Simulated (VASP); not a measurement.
**SnSe: single point with PBE+D3(BJ)**

The system is SnSe.

```xyz
16
Lattice="7.8767 0.1207 0.2300 0.1207 7.9387 -0.0372 0.2300 -0.0372 7.9331" Properties=species:S:1:pos:R:3 pbc="T T T"
Sn    1.8259    3.8099    2.7772
Sn    7.8847    6.3052    2.9847
Sn    6.4807    6.6925    7.3384
Sn    5.0878    1.6697    7.1058
Sn    6.5065    1.1341    3.0832
Sn    2.4461    0.2829    1.5895
Sn    2.3087    0.3154    4.8771
Sn    4.1361    4.4847    6.6840
Se    1.8554    6.0685    7.2411
Se    4.9422    4.9391    1.2214
Se    7.3996    0.9814    5.7347
Se    7.1623    4.5220    5.3593
Se    0.1319    4.5746    0.4123
Se    4.0892    2.0956    4.2909
Se    7.3582    1.8298    0.9551
Se    3.9618    6.0988    4.4871
```

```
Program                : VASP 6.6.1
Task                   : single point
Functional             : PBE
Dispersion             : D3(BJ)
Potentials or basis    : VASP PAW PBE potentials, release 64 (Sn_d, Se)
Cutoff                 : 400 eV
k mesh                 : 3 × 3 × 3
Occupations            : fermi-dirac, width 0.1362 eV
Spin                   : no spin polarisation
Dipole correction      : no
Further INCAR settings : ALGO = Normal; EDIFF = 1e-06; NBANDS = 94
```

```json
{
  "Pressure": "-0.8 GPa",
  "Largest force": "2.803 eV/Å",
  "Band gap on the k mesh": "zero (filled and empty bands touch)",
  "Dispersion energy per atom": "-0.320 eV"
}
```

Forces in eV/Å, atoms in the order of the input:
```
Sn   0.541  0.060  0.110
Sn  -0.343 -0.220  0.838
Sn   0.404 -0.471 -0.517
Sn  -0.157 -0.043 -0.015
Sn  -1.170 -1.007  2.340
Sn  -0.168 -0.166 -0.281
Sn  -0.458 -0.647  0.144
Sn  -0.180  0.002 -0.112
Se   0.359  0.653  0.240
Se  -0.836  0.093  0.348
Se   0.085  0.263 -0.393
Se  -0.116  0.820 -0.426
Se   0.201 -0.078  0.087
Se   0.614  0.524 -0.467
Se   0.928  0.317 -1.733
Se   0.296 -0.098 -0.163
```

Stress tensor (GPa, compression positive):
```
-0.51  0.61 -0.32
 0.61 -0.49 -1.12
-0.32 -1.12 -1.44
```

Levels at points of the mesh, in eV from the Fermi level:
| k point | band 78 | band 79 | band 80 | band 81 | band 82 | band 83 |
| --- | --- | --- | --- | --- | --- | --- |
| (0.00, 0.00, 0.00) | -0.66 | -0.47 | -0.30 | 0.20 | 0.52 | 0.70 |

It took 16 min on 1 thread of Oxide Virtual Turin-like Processor, on a shared host, peak memory 0.54 GiB.

Caveat: the atoms stand as in a frame of molecular dynamics; spin-orbit coupling is left out, which moves the levels of the heavy elements.
